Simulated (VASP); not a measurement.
# H4C5S3O7 in VASP: a series of runs, part 2 of 2

VASP 6.6.1. Earlier steps stand in the parts before.

### 3 Single point, r2SCAN+D3(BJ)

Contents of POSCAR:

```
H4C5S3O7
1.0
    9.9159620000      0.0000000000      0.0000000000
    0.0000000000      9.9159620000      0.0000000000
    0.0000000000      0.0000000000      9.9159620000
O C H S
14 10 8 6
Direct
    0.1601357488      0.4594612202      0.6752647902
    0.1065252166      0.6621344455      0.5879106838
    0.5804177144      0.3955239038      0.3563143949
    0.4702014792      0.4694451229      0.1707348213
    0.5813152572      0.9674401737      0.8106223077
    0.6116300163      1.0726442881      0.6088667948
    0.2147043323      0.6399883340      0.2097022962
    0.1598836301      0.8283512986      0.0979834332
    0.7759005127      0.0780559667      0.3384341328
    0.4155623025      0.6659666505      0.9570528810
    1.0267687593      0.5132331084      0.9582025425
    0.0441712060      0.2839361426      0.4573837617
    0.4394530758      0.6248309544      0.4966436943
    0.4049934842      0.3628392283      0.8445272380
    0.1536008307      0.6007687403      0.6813963184
    0.5308007433      0.3829784745      0.2315357804
    0.5390198147      1.0368030858      0.6995085298
    0.1418016729      0.7518584682      0.1916001695
    0.8284118071      0.0072610202      0.4179523883
    0.5247196389      0.6450508786      0.9159776933
    0.9679746655      0.4878296226      1.0529588556
    0.1036006391      0.2228023867      0.3739526231
    0.4099249271      0.7357833763      0.4702821572
    0.3192125988      0.2887667379      0.8783212360
    0.1066563184      0.4233678992      0.5974609423
    0.1969350024      0.6285118882      0.7712514429
    0.5639594020      0.4796912292      0.3961390735
    0.5516963458      0.2844706343      0.1931532210
    0.6800449619      0.9519802516      0.7903317903
    0.4337854461      1.0547035174      0.7022011581
    0.2787021572      0.6160673064      0.1386653156
    0.0732757951      0.7620440659      0.2742043586
    0.9151305743     -0.1055268263      0.4897759794
    0.6659162268      0.6125073896      0.8597249566
    0.8853200527      0.4518472338      1.1803292510
    0.1561321030      0.1401376891      0.2535810444
    0.3681135527      0.8818912376      0.4380613802
    0.2181936558      0.1683548202      0.8980369227
```

Contents of INCAR.step1:

```
SYSTEM = H4C5S3O7
ALGO = Normal ; EDIFF = 1E-5
ENCUT = 1100 ; GGA = PE
GGA_COMPAT = .False. ; ISMEAR = -1
LASPH = .True. ; LCHARG = .False.
LREAL = Auto ; LWAVE = .True.
NBANDS = 109 ; NELM = 120
PREC = Accurate ; SIGMA = 0.02
```

Contents of INCAR.step2:

```
SYSTEM = H4C5S3O7
ALGO = Normal ; EDIFF = 1E-6
ENCUT = 1100 ; GGA_COMPAT = .False.
ISIF = 2 ; ISMEAR = -1
ISTART = 1 ; IVDW = 12
LASPH = .True. ; LCHARG = .True.
LELF = .True. ; LMIXTAU = .True.
LREAL = Auto ; LVHAR = .True.
LWAVE = .False. ; METAGGA = R2SCAN
NBANDS = 109 ; NELM = 120
PREC = Accurate ; SIGMA = 0.02
VDW_A1 = 0.49484001 ; VDW_A2 = 5.73083694
VDW_S6 = 1.0 ; VDW_S8 = 0.78981345
```

Contents of KPOINTS:

```
k-points
0
Gamma
  1 1 1
  0 0 0
```

Potentials or basis: VASP PAW PBE potentials, release 64 (O_h, C_h, H_h, S).

Command:

```console
$ cat potpaw_PBE.64/O_h/POTCAR potpaw_PBE.64/C_h/POTCAR potpaw_PBE.64/H_h/POTCAR potpaw_PBE.64/S/POTCAR > POTCAR
$ cp INCAR.step1 INCAR
$ mpirun -np 1 vasp_gam > vasp.out
$ cp INCAR.step2 INCAR
$ mpirun -np 1 vasp_gam > vasp.out
```

OUTCAR:

```text
SYSTEM = H4C5S3O7
   EDIFF = 1E-6
   ENCUT = 1100
   ISIF = 2
   ISMEAR = -1
   ISTART = 1
   IVDW = 12
   LASPH = .True.
   LREAL = Auto
   METAGGA = R2SCAN
   NELM = 120
   PREC = Accurate
 IVDW          = 12

 ion  position               nearest neighbor table
   1  0.160  0.459  0.675-  25 1.00  15 1.40
   2  0.107  0.662  0.588-  15 1.20
   3  0.580  0.396  0.356-  27 0.94  16 1.34
   4  0.470  0.469  0.171-  16 1.21
[... 382 lines left out ...]
  -------------------------------------------------------------------------------------
  Total      -4.94332    -5.21744    -2.27805     0.34667     1.36181    -1.00585
  in kB      -8.12316    -8.57360    -3.74343     0.56967     2.23781    -1.65287
  external pressure =       -6.81 kB  Pullay stress =        0.00 kB

 VOLUME and BASIS-vectors are now :
 -----------------------------------------------------------------------------
  energy-cutoff  :     1100.00
  volume of cell :      975.00
      direct lattice vectors                 reciprocal lattice vectors
     9.915962000  0.000000000  0.000000000     0.100847502  0.000000000  0.000000000
     0.000000000  9.915962000  0.000000000     0.000000000  0.100847502  0.000000000
     0.000000000  0.000000000  9.915962000     0.000000000  0.000000000  0.100847502

 POSITION                                       TOTAL-FORCE (eV/Angst)
 -----------------------------------------------------------------------------------
      1.58790      4.55600      6.69590        -0.617153      0.898946     -0.097282
      1.05630      6.56570      5.82970         0.189240      0.738744      0.875879
      5.75540      3.92200      3.53320         0.593619     -2.026180     -0.814044
      4.66250      4.65500      1.69300         0.116310     -0.230633      0.138537
      5.76430      9.59310      8.03810         1.381915      0.225022     -1.323750
      6.06490      0.72034      6.03750        -0.172102     -0.190652      0.401821
[... 30 lines left out ...]
      3.65020      8.74480      4.34380        -0.011421      0.240690     -0.129168
      2.16360      1.66940      8.90490         0.250490      0.803198      0.312376
 -----------------------------------------------------------------------------------
    total drift:                               -0.002578     -0.010558     -0.002797

  FREE ENERGIE OF THE ION-ELECTRON SYSTEM (eV)
  ---------------------------------------------------
  free  energy   TOTEN  =      -285.9323144638 eV

  energy  without entropy=     -285.9323144638  energy(sigma->0) =     -285.93231446
```

Run time: 23 min. Hardware: 1 thread of Intel Xeon 6975P-C (Granite Rapids), shared host; peak memory 2.3 GiB.

Results:

- Free energy: -285.9323 eV
- Pressure: -0.7 GPa
- Largest force: 5.557 eV/Å
- Band gap on the k mesh: 4.60 eV
- Dispersion energy per atom: -0.024 eV

Forces in eV/Å, atoms in the order of the input:
```
O   -0.617  0.899 -0.097
O    0.189  0.739  0.876
O    0.594 -2.026 -0.814
O    0.116 -0.231  0.139
O    1.382  0.225 -1.324
O   -0.172 -0.191  0.402
O   -0.234 -0.833  0.561
O   -0.684 -0.102  0.626
O    0.539 -0.711  1.882
O    1.465 -0.122 -0.607
O    1.465  0.668 -2.203
O    1.337 -0.772 -0.860
O   -0.015  0.533 -0.170
O   -1.266 -0.494  0.968
C   -1.389 -3.750 -3.858
C   -0.422  1.448  0.565
C    1.587 -0.327  0.110
C    1.938  0.024 -1.789
C    0.124 -0.164 -2.026
C   -1.885  0.127  0.671
C   -1.345 -0.617  1.951
C   -1.860  0.976  1.009
C    0.017 -0.795  0.232
C    1.025 -0.338 -1.309
H    0.797  0.834  0.845
H    1.030  1.270  2.170
H   -0.637  1.674  0.423
H    0.235 -0.882 -0.296
H   -1.478  0.151  0.590
H   -1.293  0.178  0.258
H   -0.160  0.642  0.016
H   -0.731  0.263  0.597
S   -0.675  0.895  0.172
S    0.399  0.021 -0.120
S   -0.140 -0.063  0.316
S    0.526 -0.194 -0.088
S   -0.011  0.241 -0.129
S    0.250  0.803  0.312
```

Stress tensor (GPa, compression positive):
```
-0.81  0.06 -0.17
 0.06 -0.86  0.22
-0.17  0.22 -0.37
```

Caveat: the k points lie up to 0.63 Å⁻¹ apart; the PAW data sets were made with another functional, which shifts forces and pressure a little.
